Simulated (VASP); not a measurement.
Write the native input for VASP 6.6.1 that does the following.

```
Task                   : single point
Functional             : PBE
Potentials or basis    : VASP PAW PBE potentials, release 64 (Ru_pv, Si)
Cutoff                 : 500 eV
k mesh                 : 9 × 9 × 9
Occupations            : fermi-dirac, width 0.05 eV
Spin                   : no spin polarisation
Dipole correction      : no
Further INCAR settings : ALGO = Normal; EDIFF = 1e-06; NBANDS = 16
```

The structure of SiRu lies in POSCAR:

```
SiRu
1.0
    2.9354367128      0.0000000000      0.0000000000
    0.0000000000      2.9354367128      0.0000000000
    0.0000000000      0.0000000000      2.9354367128
Ru Si
1 1
Direct
    0.0000000000      0.0000000000      0.0000000000
    0.5000000000      0.5000000000      0.5000000000
```

The input as run:

INCAR

```
SYSTEM = SiRu
PREC = Accurate
ENCUT = 500
EDIFF = 1E-6
ISMEAR = -1
SIGMA = 0.05
LREAL = .FALSE.
LASPH = .TRUE.
NELM = 120
ALGO = Normal
ISIF = 2
LWAVE = .FALSE.
LCHARG = .FALSE.
GGA = PE
NBANDS = 16
GGA_COMPAT = .FALSE.
```

KPOINTS

```
regular mesh
0
G
  9 9 9
  0 0 0
```

Potentials or basis: VASP PAW PBE potentials, release 64 (Ru_pv, Si).

The run is started by

```sh
$ cat potpaw_PBE.64/Ru_pv/POTCAR potpaw_PBE.64/Si/POTCAR > POTCAR
$ mpirun -np 1 vasp_std > vasp.out
```

Results of the run:

The pressure is 0.4 GPa. The band gap on the k mesh is zero (band 9 reaches 13.32 eV, above the bottom of band 10 at 13.02 eV).

Run time: 5.1 s on 1 thread of Intel(R) Xeon(R) 6975P-C (Granite Rapids), with other jobs on the host, peak memory 0.14 GiB.
